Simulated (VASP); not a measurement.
Runs of VASP 6.6.1 on Sn. The structure is that of space group I4_1/amd (No. 141), or close to it. The cells are those of the table. 

```csv
cell,further INCAR settings,gap on the mesh (eV),pressure (GPa)
"a = 4.662 Å, angles 96.2, 96.2, 141.5°, 2 atoms",ALGO = Fast; EDIFF = 1e-07; NBANDS = 21,none,-1.5
"a = 4.329 Å, angles 98.8, 98.8, 133.8°, 2 atoms",ALGO = Fast; EDIFF = 1e-06; NBANDS = 21,none,3.8
"a = 4.523 Å, angles 98.1, 98.1, 135.9°, 2 atoms",ALGO = Fast; EDIFF = 1e-06; NBANDS = 21,none,-1.9
"a = 4.465 Å, angles 96.8, 96.8, 139.8°, 2 atoms",ALGO = Fast; EDIFF = 1e-06; NBANDS = 21,none,(a)
```

Alike in all rows: task single point; level PBE; potentials or basis VASP PAW PBE potentials, release 64 (Sn_d); no spin polarisation; k mesh 22 × 22 × 22; cutoff (eV) 520; smearing gaussian 0.15 eV.

Q: Fill in the values left out.

A: (a) 2.8.

Caveats: spin-orbit coupling is left out, which moves the levels of the heavy elements; the stress differs along the axes, from -3 to 2 GPa (at least some runs); the stress differs along the axes, from -0 to 6 GPa (at least some runs).

A k mesh can miss the band edges, and the runs leave out spin-orbit coupling on Sn.

A gap of «none» marks levels without a gap at the run's occupations.

Time and hardware: 4 timed runs behind this (PBE single point; inputs of 2 atoms) needed 9 to 19 min of wall time each, on one MPI rank of Intel Xeon Platinum 8559C (Emerald Rapids). Launch command: `mpirun -np 1 vasp_std > vasp.out`. The hosts were shared, so the times are rough.
